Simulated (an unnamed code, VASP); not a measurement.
Ti3As4: VASP beside the unnamed code

```xyz
7
Lattice="5.2790 0.0000 0.0000 0.0000 5.2790 0.0000 0.0000 0.0000 5.2790" Properties=species:S:1:pos:R:3 pbc="T T T"
Ti    0.0000    0.0000    2.6395
Ti    2.6395    0.0000    0.0000
Ti    0.0000    2.6395    0.0000
As    3.8045    3.8045    3.8045
As    1.4745    1.4745    3.8045
As    1.4745    3.8045    1.4745
As    3.8045    1.4745    1.4745
```

Change from the starting cell: species swapped into the Ge3As4 type (P-43m, No. 215).

Alike in both runs: task relaxation of cell and atoms; functional PBE; k mesh 4 × 4 × 4; occupations gaussian, width 0.1 eV; no spin polarisation.

|  | VASP | unnamed code |
| --- | --- | --- |
| version | VASP 6.6.1 | unnamed code |
| potentials or method | VASP PAW PBE potentials, release 64 (Ti_sv, As) | scalar-relativistic, plane waves, PAW |
| plane-wave cutoff (eV) | 600 | 420 |
| valence electrons in the cell | 56 | 96 |

```tsv
	VASP	unnamed code	unnamed code less VASP
gap on the k mesh at the Fermi level, each at its own relaxed structure (eV)	0.68	0.69	+0.009
relaxed volume (Å³/atom)	25.22	24.79	-0.434
relaxed length of the cell vector where the two differ most in proportion (Å)	5.610	5.578	-0.0324
```

VASP's potentials hold 56 valence electrons a cell and the unnamed code's 96, so a difference there can come from the potentials and not from the codes.

Noted on VASP's run: the volume moved by over 15 %.

Cost of the runs:

|  | VASP | unnamed code |
| --- | --- | --- |
| wall time | not given | 65 s |
| run on | 1 core | 1 thread |
| processor | Intel Xeon Platinum 8488C (Sapphire Rapids) | Arm Neoverse N1 |
| launch command | `mpirun -np 1 vasp_std > vasp.out` | `dft run input.yaml --threads 1 --pin off --max-ram 2560MiB --backend cpu --events-out ev --progress --plain --runs-dir out` |

Each run was timed once on a shared host, so it is rough. The unnamed code's time covers its whole relaxation, of 4 steps. The unnamed code was a development build.
